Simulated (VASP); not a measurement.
# KMgF3 (R-3m) in VASP: notebook, part 2 of 2

VASP 6.6.1. Earlier steps stand in the parts before.

## Step 3: Single point, PBEsol

INCAR

```
SYSTEM = KMgF3
ALGO     = Normal         ! electronic algorithm
EDIFF    = 1E-6           ! SCF threshold, eV
ENCUT    = 600            ! plane-wave cutoff, eV
GGA      = PS             ! functional
GGA_COMPAT= .FALSE.      
ISIF     = 2              ! what is computed and relaxed
ISMEAR   = 0              ! smearing method
LASPH    = .TRUE.         ! aspherical terms in the spheres
LCHARG   = .FALSE.        ! write CHGCAR
LREAL    = .FALSE.        ! projectors in reciprocal space
LWAVE    = .FALSE.        ! write WAVECAR
NBANDS   = 24             ! bands
NELM     = 120            ! most SCF steps
PREC     = Accurate       ! precision mode
SIGMA    = 0.05           ! smearing width, eV
```

KPOINTS

```
k-points
0
G
  6 6 6
  0 0 0
```

POSCAR

```
KMgF3
1.0
    4.0403577290      0.4857908120      0.4857908120
    0.4857908120      4.0403577290      0.4857908120
    0.4857908120      0.4857908120      4.0403577290
K Mg F
1 1 3
Direct
    0.5000000000      0.5000000000      0.5000000000
    0.0000000000      0.0000000000      0.0000000000
    0.5000000000      0.0000000000      0.0000000000
    0.0000000000      0.5000000000      0.0000000000
    0.0000000000      0.0000000000      0.5000000000
```

Potentials or basis: VASP PAW PBE potentials, release 64 (K_sv, Mg, F).

Command:

```console
$ cat potpaw_PBE.64/K_sv/POTCAR potpaw_PBE.64/Mg/POTCAR potpaw_PBE.64/F/POTCAR > POTCAR
$ mpirun -np 1 vasp_std > vasp.out
```

OUTCAR:

```text
SYSTEM = KMgF3
   EDIFF = 1E-6
   ENCUT = 600
   GGA = PS
   ISIF = 2
   ISMEAR = 0
   LASPH = .TRUE.
   LREAL = .FALSE.
   NELM = 120
   PREC = Accurate

 ion  position               nearest neighbor table
   1  0.500  0.500  0.500-   3 2.51   4 2.51   3 2.51   5 2.51   4 2.51   5 2.51   2 3.24   2 3.24
                             2 3.24   2 3.24   2 3.24   2 3.24
   2  0.000  0.000  0.000-   3 2.05   4 2.05   5 2.05   5 2.05   4 2.05   3 2.05   1 3.24   1 3.24
                             1 3.24   1 3.24   1 3.24   1 3.24
   3  0.500  0.000  0.000-   2 2.05   2 2.05   1 2.51   1 2.51
   4  0.000  0.500  0.000-   2 2.05   2 2.05   1 2.51   1 2.51
   5  0.000  0.000  0.500-   2 2.05   2 2.05   1 2.51   1 2.51

  LATTYP: Found a trigonal (rhomboedric) cell.
 ALAT       =     4.0983504004
 COS(alpha) =     0.2477620922

  Lattice vectors:

 A1 = (   4.0403577290,   0.4857908120,   0.4857908120)
 A2 = (   0.4857908120,   4.0403577290,   0.4857908120)
 A3 = (   0.4857908120,   0.4857908120,   4.0403577290)

Analysis of symmetry for initial positions (statically):
=====================================================================
 Subroutine PRICEL returns:
 Original cell was already a primitive cell.

 Routine SETGRP: Setting up the symmetry group for a
 trigonal (rhombohedral) supercell.

 Subroutine GETGRP returns: Found 12 space group operations
 (whereof 12 operations were pure point group operations)
 out of a pool of 12 trial point group operations.

The static configuration has the point symmetry D_3d.

Analysis of symmetry for dynamics (positions and initial velocities):
=====================================================================
 Subroutine PRICEL returns:
 Original cell was already a primitive cell.

 Routine SETGRP: Setting up the symmetry group for a
 trigonal (rhombohedral) supercell.

 Subroutine GETGRP returns: Found 12 space group operations
 (whereof 12 operations were pure point group operations)
 out of a pool of 12 trial point group operations.

The dynamic configuration has the point symmetry D_3d.

 Subroutine INISYM returns: Found 12 space group operations
 (whereof 12 operations are pure point group operations),
 and found     1 'primitive' translations

----------------------------------------------------------------------------------------

                                     Primitive cell

  volume of cell :      63.3256

  direct lattice vectors                    reciprocal lattice vectors
     4.040357729  0.485790812  0.485790812     0.254060004 -0.027268220 -0.027268220
     0.485790812  4.040357729  0.485790812    -0.027268220  0.254060004 -0.027268220
     0.485790812  0.485790812  4.040357729    -0.027268220 -0.027268220  0.254060004

  length of vectors
     4.098350400  4.098350400  4.098350400     0.256970032  0.256970032  0.256970032

  position of ions in fractional coordinates (direct lattice)
     0.500000000  0.500000000  0.500000000
     0.000000000  0.000000000  0.000000000
     0.500000000  1.000000000  0.000000000
     1.000000000  0.500000000  0.000000000
     0.000000000  0.000000000  0.500000000

  ion indices of the primitive-cell ions
   primitive index   ion index
                 1           1
[... 32 lines left out ...]
            Coordinates               Weight
  0.000000  0.000000  0.000000      1.000000
  0.166667 -0.000000 -0.000000      6.000000
  0.333333 -0.000000 -0.000000      6.000000
  0.500000 -0.000000 -0.000000      3.000000
  0.166667  0.166667 -0.000000      6.000000
  0.333333  0.166667 -0.000000     12.000000
[... 16 lines left out ...]
  0.500000  0.500000  0.166667      6.000000
 -0.333333  0.500000  0.166667     12.000000
 [... further k-points ...]
   k-points           NKPTS =     32   k-points in BZ     NKDIM =     32   number of bands    NBANDS=     24
   number of dos      NEDOS =    301   number of ions     NIONS =      5
   total plane-waves  NPLWV =  46656
   dimension x,y,z NGX =    36 NGY =   36 NGZ =   36
   dimension x,y,z NGXF=    72 NGYF=   72 NGZF=   72
   ions per type =               1   1   3
   NGX,Y,Z   is equivalent  to a cutoff of  14.60, 14.60, 14.60 a.u.
   NGXF,Y,Z  is equivalent  to a cutoff of  29.21, 29.21, 29.21 a.u.
 SYSTEM =  KMgF3
   PREC   = accura    normal or accurate (medium, high low for compatibility)
   ISTART =      0    job   : 0-new  1-cont  2-samecut
   ICHARG =      2    charge: 1-file 2-atom 10-const
   ISPIN  =      1    spin polarized calculation?
   LNONCOLLINEAR =      F non collinear calculations
   LSORBIT =      F    spin-orbit coupling
   LASPH  =      T    aspherical Exc in radial PAW
   ENCUT  =  600.0 eV  44.10 Ry    6.64 a.u.   8.19  8.19  8.19*2*pi/ulx,y,z
   NELM   =    120;   NELMIN=  2; NELMDL= -5     # of ELM steps
   EDIFF  = 0.1E-05   stopping-criterion for ELM
   LREAL  =      F    real-space projection
   EDIFFG = 0.1E-04   stopping-criterion for IOM
   NSW    =      0    number of steps for IOM
   IBRION =     -1    ionic relax: 0-MD 1-quasi-New 2-CG
   NFREE  =      0    steps in history (QN), initial steepest desc. (CG)
   ISIF   =      2    stress and relaxation
   ISYM   =      2    0-nonsym 1-usesym 2-fastsym
   POTIM  = 0.5000    time-step for ionic-motion
   TEBEG  =    0.0;   TEEND  =   0.0 temperature during run
   PSTRESS=    0.0 pullay stress
   NELECT =      32.0000    total number of electrons
   NUPDOWN=      -1.0000    fix difference up-down
   EMIN   =  10.00;   EMAX   =-10.00  energy-range for DOS
   EFERMI =   0.00;   METHOD = LEGACY
   ISMEAR =     0;   SIGMA  =   0.05  broadening in eV -4-tet -1-fermi 0-gaus
   EFERMI_NEDOS =   21; number of points for ismear=-14 and -15
   IALGO  =     38    algorithm
   IMIX   =      4    mixing-type and parameters
     AMIX     =   0.40;   BMIX     =  1.00
     AMIX_MAG =   1.60;   BMIX_MAG =  1.00
  volume/ion in A,a.u.               =      12.67        85.47
  Fermi-wavevector in a.u.,A,eV,Ry     =   1.303962  2.464132 23.134232  1.700318
  Thomas-Fermi vector in A             =   2.434930
   LORBIT       =      0    0 simple, 1 ext, 2 COOP (PROOUT), +10 PAW based schemes
   GGA     = PS    functional components
   LHFCALC =     F    Hartree Fock is set to
   AEXX    =    0.0000 exact exchange contribution
   IVDW    =     0    specifies the selected vdW correction
   LEPSILON=     F    determine dielectric tensor
   LRPA    =     F    only Hartree local field effects (RPA)
 non-spin polarized calculation
 Gauss-broadening in eV      SIGMA  =   0.05
  energy-cutoff  :      600.00
  volume of cell :       63.33
 maximum number of plane-waves:      2138
 NGX is ok and might be reduce to    36

 number of electron      32.0000016 magnetization

 Free energy of the ion-electron system (eV)
  ---------------------------------------------------
  ext. energy  EPLUGINS =         0.00000000
  ---------------------------------------------------
  free energy    TOTEN  =       -23.76932230 eV

  energy without entropy =      -23.76932230  energy(sigma->0) =      -23.76932230

 E-fermi :  -0.5670     XC(G=0):  -9.8867

 val. band max:       -0.7705931864   @ k =   0.5000   0.5000   0.5000
 cond. band min:       4.5806289738   @ k =   0.0000   0.0000   0.0000
 fundamental gap:      5.3512221602
 Fermi energy:        -0.5669738144

 k-point     1 :       0.0000    0.0000    0.0000
  band No.  band energies     occupation
      1     -27.0012      2.00000
      2     -21.4749      2.00000
      3     -20.6344      2.00000
      4     -20.6344      2.00000
      5     -10.7653      2.00000
      6     -10.7653      2.00000
[... 637 lines left out ...]
     23      12.6539      0.00000
     24      13.0059      0.00000

 [... further k-points ...]

------------------------ aborting loop because EDIFF is reached ----------------------------------------

  FORCE on cell =-STRESS in cart. coord.  units (eV):
  Direction    XX          YY          ZZ          XY          YZ          ZX
  --------------------------------------------------------------------------------------
  -------------------------------------------------------------------------------------
  Total        1.4327146      1.4327146      1.4327146     -4.5627018     -4.5627018     -4.5627018
  in kB       36.2485853     36.2485853     36.2485853   -115.4392429   -115.4392429   -115.4392429
  external PRESSURE =      36.2485853 kB  Pullay stress =       0.0000000 kB

 VOLUME and BASIS-vectors are now :
 -----------------------------------------------------------------------------
  energy-cutoff  :      600.00
  volume of cell :       63.33
      direct lattice vectors                 reciprocal lattice vectors
     4.040357729  0.485790812  0.485790812     0.254060004 -0.027268220 -0.027268220
     0.485790812  4.040357729  0.485790812    -0.027268220  0.254060004 -0.027268220
     0.485790812  0.485790812  4.040357729    -0.027268220 -0.027268220  0.254060004

 POSITION                                       TOTAL-FORCE (eV/Angst)
 -----------------------------------------------------------------------------------
      2.50597      2.50597      2.50597        -0.000000     -0.000000     -0.000000
      0.00000      0.00000      0.00000         0.000000     -0.000000      0.000000
      2.02018      0.24290      0.24290        -0.000000      0.000000      0.000000
      0.24290      2.02018      0.24290        -0.000000     -0.000000     -0.000000
      0.24290      0.24290      2.02018         0.000000     -0.000000     -0.000000
 -----------------------------------------------------------------------------------
    total drift:                                0.000000      0.000000     -0.000000

  FREE ENERGIE OF THE ION-ELECTRON SYSTEM (eV)
  ---------------------------------------------------
  free  energy   TOTEN  =       -23.7693222974 eV

  energy  without entropy=      -23.7693222974  energy(sigma->0) =      -23.76932230
```

It took 100 s on 1 thread of Intel Xeon 8259CL, shared host; peak memory 0.24 GiB.

What came out:

| Item | Value |
| --- | --- |
| Free energy | -23.7693 eV |
| Pressure | 3.6 GPa |
| Band gap on the k mesh | 5.35 eV (least direct gap 5.39 eV) |

Levels at points of the mesh, in eV from the valence-band top:
```
           k point  band 12  band 13  band 14  band 15  band 16  band 17  band 18  band 19  band 20  band 21
(0.00, 0.00, 0.00)    -1.56    -1.56    -0.64    -0.04    -0.04     5.35     8.72     8.72    11.24    11.59
(0.50, 0.00, 0.00)    -1.98    -1.54    -1.40    -1.27    -0.22     8.19     8.36     9.26    12.16    12.52
(0.50, 0.50, 0.00)    -1.83    -1.56    -1.45    -1.29    -0.14     8.76    10.05    10.47    10.94    11.58
(0.50, 0.50, 0.50)    -1.82    -1.82    -0.51     0.00     0.00     8.90     8.90    10.42    10.74    12.80
```

Caveat: the cell stands under pressure; the PAW data sets were made with another functional, which shifts forces and pressure a little. A k mesh can miss the band edges.
